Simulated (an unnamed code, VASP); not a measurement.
## Ir: VASP beside the unnamed code

File POSCAR:

```
Ir
1.0
    2.7513778946      0.0000000000     -0.1031766710
   -1.3756889473      2.3827631521      0.0515883355
   -0.1673358750      0.0000000000      4.4622900000
Ir
2
Direct
    0.6666666667      0.3333333333      0.7500000000
    0.3333333333      0.6666666667      0.2500000000
```

INCAR.step1

```
PREC = Accurate
ENCUT = 520
ISMEAR = 0
SIGMA = 0.15
LREAL = False
LASPH = True
NELM = 100
NBANDS = 16
GGA = PE
ALGO = Normal
EDIFF = 1E-4
LWAVE = True
LCHARG = False
```

File INCAR.step2:

```
PREC = Accurate
ENCUT = 520
EDIFF = 1E-6
ISMEAR = 0
SIGMA = 0.15
LREAL = False
LASPH = True
NELM = 100
ALGO = Normal
ISIF = 2
LWAVE = False
LCHARG = False
METAGGA = R2SCAN
LMIXTAU = True
NBANDS = 16
ISTART = 1
```

KPOINTS

```
Automatic mesh
0
Gamma
  18 18 12
```

Input for the unnamed code:

```yaml
crystal:
  lattice:
    - [2.7513778946, 0.0, -0.103176671]
    - [-1.3756889473, 2.3827631521, 0.0515883355]
    - [-0.167335875, 0.0, 4.46229]
  atoms:
    - { symbol: Ir, position: [0.6666666667, 0.3333333333, 0.75] }
    - { symbol: Ir, position: [0.3333333333, 0.6666666667, 0.25] }
basis:
  ecutwfc: 500
kpoints:
  mp_grid: { grid: [18, 18, 12] }
hamiltonian:
  xc: r2scan
scf:
  occupations: { method: gaussian, width: 0.15 }
output:
  forces: true
  stress: true
  eigenvalues: true
```

Change from the starting cell: strain -0.0750 x Voigt [0, 0, 0, 0, 1, 0], atoms carried along.

Alike in both runs: task single point; functional r2SCAN; k mesh 18 × 18 × 12; occupations gaussian, width 0.15 eV; no spin polarisation.

|  | VASP | unnamed code |
| --- | --- | --- |
| version | VASP 6.6.1 | unnamed code |
| potentials or method | VASP PAW PBE potentials, release 64 (Ir) | scalar-relativistic, plane waves, PAW |
| plane-wave cutoff (eV) | 520 | 500 |
| valence electrons in the cell | 18 | 34 |

The unnamed code gave:

```
gap on the k mesh at the Fermi level (eV)                     : none
pressure (GPa)                                                : -7.4
traceless stress, the component that is largest in VASP (GPa) : 6.60
rms of the force components (eV/Å)                            : 0.063
```

Question: Which values does VASP return?

Answer: gap on the k mesh at the Fermi level (eV): none; pressure (GPa): -5.1; traceless stress, the component that is largest in VASP (GPa): 6.80; rms of the force components (eV/Å): 0.065.

VASP's potentials were made for PBE, not for r2SCAN. Atom by atom the forces differ by 0.002 eV/Å (rms over components). A gap of «none» marks a metal or a gap that the smearing closes. VASP's potentials hold 18 valence electrons a cell and the unnamed code's 34, so a difference there can come from the potentials and not from the codes.

Neither program's run includes spin-orbit coupling.

Cost of the runs:

|  | VASP | unnamed code |
| --- | --- | --- |
| wall time | not given | 50 s |
| run on | 1 core | 1 thread |
| processor | Intel Xeon Platinum 8259CL (Skylake/Cascade Lake) | Intel Xeon at 2.7 GHz |
| launch command | `mpirun -np 1 vasp_std > vasp.out` | `dft run input.yaml --threads 1 --pin off --max-ram 2560MiB --backend cpu --events-out ev --progress --plain --runs-dir out` |

Each time is that of a single run on a shared host, so it is rough. A run may also have computed things that aren't shown. The unnamed code was a development build. These times show the scale of the cost.
